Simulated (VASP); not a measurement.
# NaI (Fm-3m) in VASP: single point with PBE0

Aim: the single point of NaI with PBE0.

Everything below comes from runs of VASP 6.6.1. Logs are shortened: lines on timing, memory, paths and dates and some standing lists are left out, and cuts for length are marked.

## (1) The cell of the first run

It takes space group Fm-3m (No. 225, cubic). Conventional cell: a = 6.467 Å, b = 6.467 Å, c = 6.467 Å, α = 90.00°, β = 90.00°, γ = 90.00°. Na (site symmetry m-3m) has 6 I at 3.23 Å within 4.3 Å. I (site symmetry m-3m) has 6 Na at 3.23 Å within 4.3 Å.

## (2) Single point, PBE0

POSCAR

```
NaI
1.0
    0.0000000000      3.2334440900      3.2334440900
    3.2334440900      0.0000000000      3.2334440900
    3.2334440900      3.2334440900      0.0000000000
Na I
1 1
Direct
    0.0000000000      0.0000000000      0.0000000000
    0.5000000000      0.5000000000      0.5000000000
```

INCAR.step1

```
PREC = Accurate ; ENCUT = 520
EDIFF = 1E-5 ; ISMEAR = -1
SIGMA = 0.02 ; LREAL = F
LASPH = T ; NELM = 80
ALGO = Normal ; ISIF = 2
LWAVE = T ; LCHARG = F
NBANDS = 14 ; GGA = PE
```

INCAR.step2

```
PREC = Accurate ; ENCUT = 520
EDIFF = 1E-6 ; ISMEAR = -1
SIGMA = 0.02 ; LREAL = F
LASPH = T ; NELM = 80
ALGO = Normal ; ISIF = 2
LWAVE = F ; LCHARG = F
GGA = PE ; LHFCALC = T
AEXX = 0.25 ; PRECFOCK = Normal
NBANDS = 14 ; ISTART = 1
```

KPOINTS

```
Automatic mesh
0
Gamma
  6 6 6
```

Potentials or basis: VASP PAW PBE potentials, release 64 (Na_pv, I).

Command:

```
$ cat potpaw_PBE.64/Na_pv/POTCAR potpaw_PBE.64/I/POTCAR > POTCAR
$ cp INCAR.step1 INCAR
$ mpirun -np 1 vasp_std > vasp.out
$ cp INCAR.step2 INCAR
$ mpirun -np 1 vasp_std > vasp.out
```

OUTCAR:

```text
PREC = Accurate
   ENCUT = 520
   EDIFF = 1E-6
   ISMEAR = -1
   LREAL = F
   LASPH = T
   NELM = 80
   ISIF = 2
   GGA = PE
   LHFCALC = T
   AEXX = 0.25
   PRECFOCK = Normal
   ISTART = 1

 ion  position               nearest neighbor table
   1  0.000  0.000  0.000-
   2  0.500  0.500  0.500-

  LATTYP: Found a face centered cubic cell.
 ALAT       =     6.4668881800

  Lattice vectors:

 A1 = (   0.0000000000,   3.2334440900,   3.2334440900)
 A2 = (   3.2334440900,   0.0000000000,   3.2334440900)
 A3 = (   3.2334440900,   3.2334440900,   0.0000000000)

Analysis of symmetry for initial positions (statically):
=====================================================================
 Subroutine PRICEL returns:
 Original cell was already a primitive cell.

 Routine SETGRP: Setting up the symmetry group for a
 face centered cubic supercell.

 Subroutine GETGRP returns: Found 48 space group operations
 (whereof 48 operations were pure point group operations)
 out of a pool of 48 trial point group operations.

The static configuration has the point symmetry O_h .

Analysis of symmetry for dynamics (positions and initial velocities):
=====================================================================
 Subroutine PRICEL returns:
 Original cell was already a primitive cell.

 Routine SETGRP: Setting up the symmetry group for a
 face centered cubic supercell.

 Subroutine GETGRP returns: Found 48 space group operations
 (whereof 48 operations were pure point group operations)
 out of a pool of 48 trial point group operations.

The dynamic configuration has the point symmetry O_h .

 Subroutine INISYM returns: Found 48 space group operations
 (whereof 48 operations are pure point group operations),
 and found     1 'primitive' translations

----------------------------------------------------------------------------------------

                                     Primitive cell

  volume of cell :      67.6124

  direct lattice vectors                    reciprocal lattice vectors
     0.000000000  3.233444090  3.233444090    -0.154633878  0.154633878  0.154633878
[... 89 lines left out ...]
   NUPDOWN=      -1.0000    fix difference up-down
   EMIN   =  10.00;   EMAX   =-10.00  energy-range for DOS
   EFERMI =   0.00;   METHOD = LEGACY
   ISMEAR =    -1;   SIGMA  =   0.02  broadening in eV -4-tet -1-fermi 0-gaus
   EFERMI_NEDOS =   21; number of points for ismear=-14 and -15
   IALGO  =     38    algorithm
   IMIX   =      1    mixing-type and parameters
     AMIX     =   0.40;   BMIX     =  1.00
     AMIX_MAG =   1.60;   BMIX_MAG =  1.00
  volume/ion in A,a.u.               =      33.81       228.14
  Fermi-wavevector in a.u.,A,eV,Ry     =   0.968521  1.830238 12.762700  0.938032
  Thomas-Fermi vector in A             =   2.098497
   LORBIT       =      0    0 simple, 1 ext, 2 COOP (PROOUT), +10 PAW based schemes
   GGA     = PE    functional components
   LHFCALC =     T    Hartree Fock is set to
   PRECFOCK=normal    Normal, Fast or Accurate (Low or Medium for compatibility)
   ENCUT4O =  -1.0   cutoff for four orbital integrals eV
   NKREDX  =     1    reduce k-point grid by
   NKREDY  =     1    reduce k-point grid by
   NKREDZ  =     1    reduce k-point grid by
   AEXX    =    0.2500 exact exchange contribution
   HFSCREEN=    0.0000 screening length (either q_TF or 0.3 A-1)
   HFSCREENC=   0.0000 screening length for correlation (either q_TF or 0.3 A-1)
   ENCUTFOCK=  -1.0 apply spherical cutoff to Coloumb kernel
   IVDW    =     0    specifies the selected vdW correction
   LEPSILON=     F    determine dielectric tensor
   LRPA    =     F    only Hartree local field effects (RPA)
 non-spin polarized calculation
  energy-cutoff  :      520.00
  volume of cell :       67.61
 maximum number of plane-waves:      1853
 NGX is ok and might be reduce to    36

 number of electron      13.9999994 magnetization

 Free energy of the ion-electron system (eV)
  ---------------------------------------------------
  ext. energy  EPLUGINS =         0.00000000
  ---------------------------------------------------
  free energy    TOTEN  =        -6.77345263 eV

  energy without entropy =       -6.77345263  energy(sigma->0) =       -6.77345263

 E-fermi :   0.2132     XC(G=0):  -6.1007

 val. band max:       -0.2611252094   @ k =   0.0000   0.0000   0.0000
 cond. band min:       5.0762563809   @ k =   0.0000   0.0000   0.0000
 fundamental gap:      5.3373815902
 Fermi energy:         0.2131736520

 k-point     1 :       0.0000    0.0000    0.0000
  band No.  band energies     occupation
      1     -25.0889      2.00000
      2     -25.0889      2.00000
      3     -25.0889      2.00000
      4     -12.2827      2.00000
      5      -0.2611      2.00000
      6      -0.2611      2.00000
      7      -0.2611      2.00000
      8       5.0763      0.00000
      9       9.4729      0.00000
     10       9.4729      0.00000
     11       9.4729      0.00000
     12      11.4435      0.00000
     13      11.4435      0.00000
     14      11.9644      0.00000
[... 241 lines left out ...]
      1     -25.0924      2.00000
      2     -25.0912      2.00000
      3     -25.0906      2.00000
      4     -11.8230      2.00000
      5      -2.1071      2.00000
      6      -1.4793      2.00000
      7      -1.2251      2.00000
      8       6.8904      0.00000
      9       7.9422      0.00000
     10      10.1561      0.00000
     11      10.2906      0.00000
     12      13.4128      0.00000
     13      14.2617      0.00000
     14      14.4946      0.00000

------------------------ aborting loop because EDIFF is reached ----------------------------------------

  FORCE on cell =-STRESS in cart. coord.  units (eV):
  Direction    XX          YY          ZZ          XY          YZ          ZX
  --------------------------------------------------------------------------------------
  -------------------------------------------------------------------------------------
  Total        0.0442130      0.0442130      0.0442130     -0.0000000      0.0000000     -0.0000000
  in kB        1.0476931      1.0476931      1.0476931     -0.0000000      0.0000000     -0.0000000
  external PRESSURE =       1.0476931 kB  Pullay stress =       0.0000000 kB

 VOLUME and BASIS-vectors are now :
 -----------------------------------------------------------------------------
  energy-cutoff  :      520.00
  volume of cell :       67.61
      direct lattice vectors                 reciprocal lattice vectors
     0.000000000  3.233444090  3.233444090    -0.154633878  0.154633878  0.154633878
     3.233444090  0.000000000  3.233444090     0.154633878 -0.154633878  0.154633878
     3.233444090  3.233444090  0.000000000     0.154633878  0.154633878 -0.154633878

 POSITION                                       TOTAL-FORCE (eV/Angst)
 -----------------------------------------------------------------------------------
      0.00000      0.00000      0.00000        -0.000000      0.000000     -0.000000
      3.23344      3.23344      3.23344         0.000000      0.000000      0.000000
 -----------------------------------------------------------------------------------
    total drift:                                0.000000      0.000000      0.000000

  FREE ENERGIE OF THE ION-ELECTRON SYSTEM (eV)
  ---------------------------------------------------
  free  energy   TOTEN  =        -6.7734526344 eV

  energy  without entropy=       -6.7734526344  energy(sigma->0) =       -6.77345263
```

OUTCAR.step1:

```text
PREC = Accurate
   ENCUT = 520
   EDIFF = 1E-5
   ISMEAR = -1
   LREAL = F
[... 483 lines left out ...]
      0.00000      0.00000      0.00000         0.000000      0.000000     -0.000000
      3.23344      3.23344      3.23344        -0.000000     -0.000000      0.000000
 -----------------------------------------------------------------------------------
    total drift:                                0.000000      0.000000      0.000000

  FREE ENERGIE OF THE ION-ELECTRON SYSTEM (eV)
  ---------------------------------------------------
  free  energy   TOTEN  =        -5.3843907607 eV

  energy  without entropy=       -5.3843907607  energy(sigma->0) =       -5.38439076
```

It took 56 min on 1 thread of Intel Xeon 8259CL, shared host; peak memory 0.24 GiB.

Results:

```yaml
Free_energy: -6.7735 eV
Pressure: 0.1 GPa
Band_gap_on_the_k_mesh: 5.34 eV
```

Caveat: the PAW data sets were made with another functional, which shifts forces and pressure a little; spin-orbit coupling is left out, which moves the levels of the heavy elements.
